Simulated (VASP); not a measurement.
# Ga2SnO (I4/mcm) in VASP: single point with PBE

Aim: the single point of Ga2SnO with PBE.

Program: VASP 6.6.1. These are calculated values, not measurements. Logs are shortened: lines on timing, memory, paths and dates and some standing lists are left out, and cuts for length are marked.

## (1) The cell of the first run

It takes space group I4/mcm (No. 140, tetragonal). The conventional cell has a = 7.121 Å, b = 7.121 Å, c = 5.886 Å, α = 90.00°, β = 90.00°, γ = 90.00°. Within 2.8 Å of Ga (site symmetry m2m) lie 2 O at 2.12 Å. Sn (site symmetry 422) has 2 Sn at 2.94 Å and 8 Ga at 3.08 Å and 4 O at 3.56 Å within 3.9 Å. Within 2.8 Å of O (site symmetry -42m) lie 4 Ga at 2.12 Å.

The cell was generated, and may not be a known phase.

## (2) Single point, PBE

Contents of INCAR:

```
SYSTEM = Ga2SnO
ALGO = Normal ; EDIFF = 1E-6
ENCUT = 600 ; GGA = PE
GGA_COMPAT = .FALSE. ; ISIF = 2
ISMEAR = 0 ; LASPH = .TRUE.
LCHARG = .FALSE. ; LREAL = .FALSE.
LWAVE = .FALSE. ; NBANDS = 56
NELM = 120 ; PREC = Accurate
SIGMA = 0.15
```

Contents of KPOINTS:

```
k-points
0
G
  3 3 3
  0 0 0
```

Contents of POSCAR:

```
Ga2SnO
1.0
   -3.5606750298      3.5606750298      2.9431215791
    3.5606750298     -3.5606750298      2.9431215791
    3.5606750298      3.5606750298     -2.9431215791
Ga Sn O
4 2 2
Direct
    0.6515657053      0.1515657053      0.8031314105
    0.1515657053      0.3484342947      0.5000000000
    0.3484342947      0.8484342947      0.1968685895
    0.8484342947      0.6515657053      0.5000000000
    0.2500000000      0.2500000000      0.0000000000
    0.7500000000      0.7500000000      0.0000000000
    0.7500000000      0.2500000000      0.5000000000
    0.2500000000      0.7500000000      0.5000000000
```

Potentials or basis: VASP PAW PBE potentials, release 64 (Ga_d, Sn_d, O).

Command:

```console
$ cat potpaw_PBE.64/Ga_d/POTCAR potpaw_PBE.64/Sn_d/POTCAR potpaw_PBE.64/O/POTCAR > POTCAR
$ mpirun -np 1 vasp_std > vasp.out
```

OUTCAR:

```text
SYSTEM = Ga2SnO
   EDIFF = 1E-6
   ENCUT = 600
   GGA = PE
   ISIF = 2
   ISMEAR = 0
   LASPH = .TRUE.
   LREAL = .FALSE.
   NELM = 120
   PREC = Accurate

 ion  position               nearest neighbor table
   1  0.652  0.152  0.803-   7 2.12   8 2.12   5 3.08   6 3.08   5 3.08   6 3.08
   2  0.152  0.348  0.500-   7 2.12   8 2.12   6 3.08   5 3.08   5 3.08   6 3.08
   3  0.348  0.848  0.197-   8 2.12   7 2.12   5 3.08   6 3.08   5 3.08   6 3.08
   4  0.848  0.652  0.500-   7 2.12   8 2.12   5 3.08   6 3.08   6 3.08   5 3.08
   5  0.250  0.250  0.000-   6 2.94   6 2.94   4 3.08   2 3.08   4 3.08   2 3.08   1 3.08   3 3.08
                             3 3.08   1 3.08
   6  0.750  0.750  0.000-   5 2.94   5 2.94   2 3.08   4 3.08   2 3.08   4 3.08   3 3.08   1 3.08
                             1 3.08   3 3.08
   7  0.750  0.250  0.500-   1 2.12   3 2.12   2 2.12   4 2.12
   8  0.250  0.750  0.500-   3 2.12   1 2.12   2 2.12   4 2.12

  LATTYP: Found a body centered tetragonal cell.
 ALAT       =     7.1213500596
 C/A-ratio  =     0.8265628159

  Lattice vectors:

 A1 = (  -3.5606750298,   3.5606750298,   2.9431215791)
 A2 = (   3.5606750298,  -3.5606750298,   2.9431215791)
 A3 = (   3.5606750298,   3.5606750298,  -2.9431215791)

Analysis of symmetry for initial positions (statically):
=====================================================================
 Subroutine PRICEL returns:
 Original cell was already a primitive cell.

 Routine SETGRP: Setting up the symmetry group for a
 body centered tetragonal supercell.

 Subroutine GETGRP returns: Found 16 space group operations
 (whereof  8 operations were pure point group operations)
 out of a pool of 16 trial point group operations.

The static configuration has the point symmetry C_4h.
 The point group associated with its full space group is D_4h.

Analysis of symmetry for dynamics (positions and initial velocities):
=====================================================================
 Subroutine PRICEL returns:
 Original cell was already a primitive cell.

 Routine SETGRP: Setting up the symmetry group for a
 body centered tetragonal supercell.

 Subroutine GETGRP returns: Found 16 space group operations
 (whereof  8 operations were pure point group operations)
 out of a pool of 16 trial point group operations.

The dynamic configuration has the point symmetry C_4h.
 The point group associated with its full space group is D_4h.

[... 94 lines left out ...]
   NSW    =      0    number of steps for IOM
   IBRION =     -1    ionic relax: 0-MD 1-quasi-New 2-CG
   NFREE  =      0    steps in history (QN), initial steepest desc. (CG)
   ISIF   =      2    stress and relaxation
   ISYM   =      2    0-nonsym 1-usesym 2-fastsym
   POTIM  = 0.5000    time-step for ionic-motion
   TEBEG  =    0.0;   TEEND  =   0.0 temperature during run
   PSTRESS=    0.0 pullay stress
   NELECT =      92.0000    total number of electrons
   NUPDOWN=      -1.0000    fix difference up-down
   EMIN   =  10.00;   EMAX   =-10.00  energy-range for DOS
   EFERMI =   0.00;   METHOD = LEGACY
   ISMEAR =     0;   SIGMA  =   0.15  broadening in eV -4-tet -1-fermi 0-gaus
   EFERMI_NEDOS =   21; number of points for ismear=-14 and -15
   IALGO  =     38    algorithm
   IMIX   =      4    mixing-type and parameters
     AMIX     =   0.40;   BMIX     =  1.00
     AMIX_MAG =   1.60;   BMIX_MAG =  1.00
  volume/ion in A,a.u.               =      18.66       125.90
  Fermi-wavevector in a.u.,A,eV,Ry     =   1.393242  2.632845 26.410576  1.941123
  Thomas-Fermi vector in A             =   2.516907
   LORBIT       =      0    0 simple, 1 ext, 2 COOP (PROOUT), +10 PAW based schemes
   GGA     = PE    functional components
   LHFCALC =     F    Hartree Fock is set to
   AEXX    =    0.0000 exact exchange contribution
   IVDW    =     0    specifies the selected vdW correction
   LEPSILON=     F    determine dielectric tensor
   LRPA    =     F    only Hartree local field effects (RPA)
 non-spin polarized calculation
 Gauss-broadening in eV      SIGMA  =   0.15
  energy-cutoff  :      600.00
  volume of cell :      149.26
 maximum number of plane-waves:      5015
 NGX is ok and might be reduce to    48

 number of electron      91.9999999 magnetization

 Free energy of the ion-electron system (eV)
  ---------------------------------------------------
  ext. energy  EPLUGINS =         0.00000000
  ---------------------------------------------------
  free energy    TOTEN  =       -32.99524770 eV

  energy without entropy =      -32.96503478  energy(sigma->0) =      -32.98014124

 E-fermi :   6.0133     XC(G=0): -10.5526

 val. band max:        5.7908125490   @ k =   0.3333   0.3333   0.0000
 cond. band min:       6.0500851849   @ k =   0.3333   0.3333   0.0000
 fundamental gap:      0.2592726360
 Fermi energy:         6.0132746944

 k-point     1 :       0.0000    0.0000    0.0000
  band No.  band energies     occupation
      1     -15.6372      2.00000
      2     -15.4545      2.00000
      3     -15.4545      2.00000
      4     -15.3664      2.00000
      5     -15.3643      2.00000
      6     -15.3468      2.00000
[... 343 lines left out ...]
     55      10.9160      0.00000
     56      11.2662      0.00000

------------------------ aborting loop because EDIFF is reached ----------------------------------------

  FORCE on cell =-STRESS in cart. coord.  units (eV):
  Direction    XX          YY          ZZ          XY          YZ          ZX
  --------------------------------------------------------------------------------------
  -------------------------------------------------------------------------------------
  Total        0.4320030      0.4320030      0.7141191      0.0000000     -0.0000000      0.0000000
  in kB        4.6372920      4.6372920      7.6656394      0.0000000     -0.0000000      0.0000000
  external PRESSURE =       5.6467411 kB  Pullay stress =       0.0000000 kB

 VOLUME and BASIS-vectors are now :
 -----------------------------------------------------------------------------
  energy-cutoff  :      600.00
  volume of cell :      149.26
      direct lattice vectors                 reciprocal lattice vectors
    -3.560675030  3.560675030  2.943121579     0.000000000  0.140422812  0.169887647
     3.560675030 -3.560675030  2.943121579     0.140422812  0.000000000  0.169887647
     3.560675030  3.560675030 -2.943121579     0.140422812  0.140422812  0.000000000

 POSITION                                       TOTAL-FORCE (eV/Angst)
 -----------------------------------------------------------------------------------
      1.07935      4.64003      0.00000         0.016107      0.016107      0.000000
      2.48132      1.07935      0.00000        -0.016107      0.016107     -0.000000
      2.48132     -1.07935      2.94312        -0.016107     -0.016107     -0.000000
      1.07935      2.48132      2.94312         0.016107     -0.016107      0.000000
      0.00000      0.00000      1.47156        -0.000000      0.000000      0.000000
      0.00000      0.00000      4.41468        -0.000000      0.000000      0.000000
      0.00000      3.56068      1.47156        -0.000000      0.000000      0.000000
      3.56068      0.00000      1.47156        -0.000000      0.000000      0.000000
 -----------------------------------------------------------------------------------
    total drift:                                0.000000      0.000000     -0.000000

  FREE ENERGIE OF THE ION-ELECTRON SYSTEM (eV)
  ---------------------------------------------------
  free  energy   TOTEN  =       -32.9952477006 eV

  energy  without entropy=      -32.9650347789  energy(sigma->0) =      -32.98014124
```

Run time: 80 s. Hardware: 1 thread of Intel Xeon (Emerald Rapids), shared host; peak memory 0.34 GiB.

What came out:

```
Free energy            : -32.9952 eV
Pressure               : 0.6 GPa
Largest force          : 0.023 eV/Å
Band gap on the k mesh : zero (bands 46 and 47 overlap by 2.01 eV)
```

Forces in eV/Å, atoms in the order of the input:
```
Ga   0.016  0.016  0.000
Ga  -0.016  0.016  0.000
Ga  -0.016 -0.016  0.000
Ga   0.016 -0.016  0.000
Sn   0.000  0.000  0.000
Sn   0.000  0.000  0.000
O    0.000  0.000  0.000
O    0.000  0.000  0.000
```

Stress tensor (GPa, compression positive):
```
0.46 0.00 0.00
0.00 0.46 0.00
0.00 0.00 0.77
```

Levels at points of the mesh, in eV from the Fermi level:
```csv
k point,band 44,band 45,band 46,band 47,band 48,band 49
"(0.00, 0.00, 0.00)",-2.32,-2.27,-1.67,-1.67,0.37,0.37
```

Caveat: the k points lie up to 0.46 Å⁻¹ apart, too coarse for converged energies and pressures of a metal; spin-orbit coupling is left out, which moves the levels of the heavy elements.

The gap in the log of VASP goes by the Fermi energy; the results here count the filled bands.